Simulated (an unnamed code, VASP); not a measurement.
## Two plane-wave programs on CoO

```
Co O
1.0
    -1.41454    1.41454    2.26537
     1.41454   -1.41454    2.26537
     1.58316    1.58316   -2.26537
Co O
1 1
Direct
  0.00000 0.00000 0.00000
  0.50000 0.50000 0.00000
```

Change from the starting cell: strain +0.1125 x Voigt [0, 0, 0, 0, 0, 1], atoms carried along.

Alike in both runs: task single point; functional PBE; k mesh 16 × 16 × 16; occupations gaussian, width 0.03 eV; collinear spin; Hubbard terms Co d U = 3.32 eV.

|  | VASP | unnamed code |
| --- | --- | --- |
| version | VASP 6.6.1 | unnamed code |
| potentials or method | VASP PAW PBE potentials, release 64 (Co, O) | scalar-relativistic, plane waves, PAW |
| plane-wave cutoff (eV) | 600 | 420 |
| valence electrons in the cell | 15 | 23 |

|  | VASP | unnamed code | unnamed code less VASP |
| --- | --- | --- | --- |
| gap on the k mesh at the Fermi level (eV) | none | none | - |
| pressure (GPa) | -5.4 | 3.7 | +9.19 |
| traceless stress, the component that is largest in VASP (GPa) | -1.47 | -2.02 | -0.556 |
| net moment per atom (μB) | 1.50 | 1.50 | -0.002 |
| size of the moment on the site where the two differ most (μB) | 2.73 | 2.52 | -0.210 |

Site moments also hang on the region over which each program counts them. The programs project onto different local orbitals, so the same U acts differently, and such runs can settle in different states. A gap of «none» marks a metal or a gap that the smearing closes. VASP's potentials hold 15 valence electrons a cell and the unnamed code's 23, so a difference there can come from the potentials and not from the codes. The unnamed code's warnings: filled band counts differ across k points, look outside group, minimisation memory short, negative dielectric reading.

Cost of the runs:

- unnamed code: 281 s of wall time on 1 thread of an Arm Neoverse V1, started by `dft run input.yaml --threads 1 --pin off --max-ram 2560MiB --backend cpu --events-out ev --progress --plain --runs-dir out`.

Each time is that of a single run on a host shared with other jobs, which can slow it. A time includes anything else that the run computed. The unnamed code was a development build.
